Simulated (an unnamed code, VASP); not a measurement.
## YAuC2N2 in VASP and in the unnamed code

```
Y C Au N
1.0
     3.80132    0.10680    0.13950
     1.71100    3.62251    0.85586
     1.09548    2.86058    7.81541
Y C Au N
1 2 1 2
Direct
  0.00000 0.00000 0.00000
  0.25524 0.61878 0.83648
  0.74476 0.38122 0.16352
  0.50000 0.50000 0.50000
  0.39292 0.40212 0.76273
  0.60708 0.59788 0.23727
```

Alike in both runs: functional PBE; k mesh 4 × 4 × 2; occupations gaussian, width 0.1 eV; no spin polarisation.

The unnamed code relaxed the structure, and its values are those at the end. VASP's run is a single point on that final structure, the one shown.

```csv
,VASP,unnamed code
version,VASP 6.6.1,unnamed code
potentials or method,"VASP PAW PBE potentials, release 64 (Y_sv, C, Au, N)","scalar-relativistic, plane waves, PAW"
plane-wave cutoff (eV),600,420
valence electrons in the cell,40,48
```

```tsv
	VASP	unnamed code	unnamed code less VASP
gap on the k mesh at the Fermi level (eV)	none	none	-
pressure (GPa)	-0.1	-0.1	-0.08
rms of the force components (eV/Å)	0.092	0.012	-0.0801
```

A gap of «none» marks a metal or a gap that the smearing closes. VASP's potentials hold 40 valence electrons a cell and the unnamed code's 48, so a difference there can come from the potentials and not from the codes.

The k mesh is coarse, so the values compare programs but aren't converged. Neither program's run includes spin-orbit coupling. Noted on VASP's run: the standard files for N, O and F lose accuracy on very short bonds.

How long it took:

- unnamed code: 137 s of wall time on 1 thread of an Intel Xeon Platinum 8259CL (Skylake/Cascade Lake), started by `dft run input.yaml --threads 1 --pin off --max-ram 2560MiB --backend cpu --events-out ev --progress --plain --runs-dir out`.

Each time is that of a single run on a host shared with other jobs, which can slow it. The unnamed code's time covers its whole relaxation, of 23 steps. The unnamed code was a development build. These times show the scale of the cost.
